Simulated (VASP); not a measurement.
Set up this calculation in VASP 6.6.1, as the native input.

```
Task                   : single point
Functional             : PBE
Potentials or basis    : VASP PAW PBE potentials, release 64 (Ac, C)
Cutoff                 : 520 eV
k mesh                 : 6 × 6 × 6
Occupations            : gaussian, width 0.05 eV
Spin                   : no spin polarisation
Dipole correction      : no
Further INCAR settings : ALGO = Normal; EDIFF = 1e-06; NBANDS = 16
```

The structure of AcC2 lies in POSCAR:

```
AcC2
1.0
   -2.0749074513      2.0749074513      3.4030615783
    2.0749074513     -2.0749074513      3.4030615783
    2.0749074513      2.0749074513     -3.4030615783
Ac C
1 2
Direct
    0.0000000000      0.0000000000      0.0000000000
    0.4060000000      0.4060000000      0.0000000000
    0.5940000000      0.5940000000      0.0000000000
```

One way to write it, as run:

INCAR

```
PREC     = Accurate       # precision mode
ENCUT    = 520            # plane-wave cutoff, eV
EDIFF    = 1E-6           # SCF threshold, eV
ISMEAR   = 0              # smearing method
SIGMA    = 0.05           # smearing width, eV
LREAL    = F              # projectors in reciprocal space
LASPH    = T              # aspherical terms in the spheres
NELM     = 100            # most SCF steps
ALGO     = Normal         # electronic algorithm
ISIF     = 2              # what is computed and relaxed
LWAVE    = F              # write WAVECAR
LCHARG   = F              # write CHGCAR
GGA      = PE             # functional
NBANDS   = 16             # bands
```

KPOINTS

```
regular mesh
0
Gamma
  6 6 6
```

Potentials or basis: VASP PAW PBE potentials, release 64 (Ac, C).

Command:

```bash
$ cat potpaw_PBE.64/Ac/POTCAR potpaw_PBE.64/C/POTCAR > POTCAR
$ mpirun -np 1 vasp_std > vasp.out
```

Results of the run:

```yaml
Pressure: -0.8 GPa
Largest_force: 1.109 eV/Å
Band_gap_on_the_k_mesh: zero (an odd number of electrons rules out a gap without spin polarisation)
```

Caveat: spin-orbit coupling is left out, which moves the levels of the heavy elements; an odd number of electrons without spin polarisation forces a metal; a magnetic or distorted state may lie lower.

Wall time 36 s on 1 thread of Intel(R) Xeon(R) Platinum 8259CL CPU @ 2.50GHz (Skylake/Cascade Lake) (shared host), peak memory 0.23 GiB.
